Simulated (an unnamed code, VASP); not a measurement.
One calculation of SiC, two programs

```
CELL_PARAMETERS angstrom
3.07536 0.06074 0.00000
-1.48508 2.63297 0.00000
0.00000 0.00000 5.04811
ATOMIC_POSITIONS crystal
Si 0.33271 0.66658 0.49960
Si 0.66729 0.33342 0.99960
C 0.32808 0.66713 0.87540
C 0.67192 0.33287 0.37540
```

Change from the starting cell: shear_xy strain +4.0%.

Alike in both runs: task single point; functional HSE06; k mesh 6 × 6 × 4; no spin polarisation.

|  | VASP | unnamed code |
| --- | --- | --- |
| version | VASP 6.6.1 | unnamed code |
| potentials or method | VASP PAW PBE potentials, release 64 (Si, C) | plane waves, PAW |
| plane-wave cutoff (eV) | 520 | 420 |
| occupations | gaussian, width 0.01 eV | fixed |
| valence electrons in the cell | 16 | 16 |

The unnamed code gave:

| Property | Result |
| --- | --- |
| gap on the k mesh at the Fermi level (eV) | 2.99 |
| pressure (GPa) | -1.1 |
| traceless stress, the component that is largest in VASP (GPa) | -8.33 |
| rms of the force components (eV/Å) | 0.009 |

Problem. Estimate VASP's values.

Solution. gap on the k mesh at the Fermi level (eV): 2.99; pressure (GPa): -1.5; traceless stress, the component that is largest in VASP (GPa): -8.37; rms of the force components (eV/Å): 0.009.

Atom by atom the forces differ by 0.001 eV/Å (rms over components). The unnamed code's warnings: stress exchange threshold loose, stress scf threshold loose.

Time and hardware:

- unnamed code: 34 s of wall time on 4 threads of an Arm Neoverse V1, started by `dft run input.yaml --threads 4 --pin off --max-ram 5529MiB --backend cpu --events-out ev --progress --plain --runs-dir out`.

Each run was timed once on a shared host, so it is rough. A time includes anything else that the run computed. The unnamed code was a development build. These times show the scale of the cost.
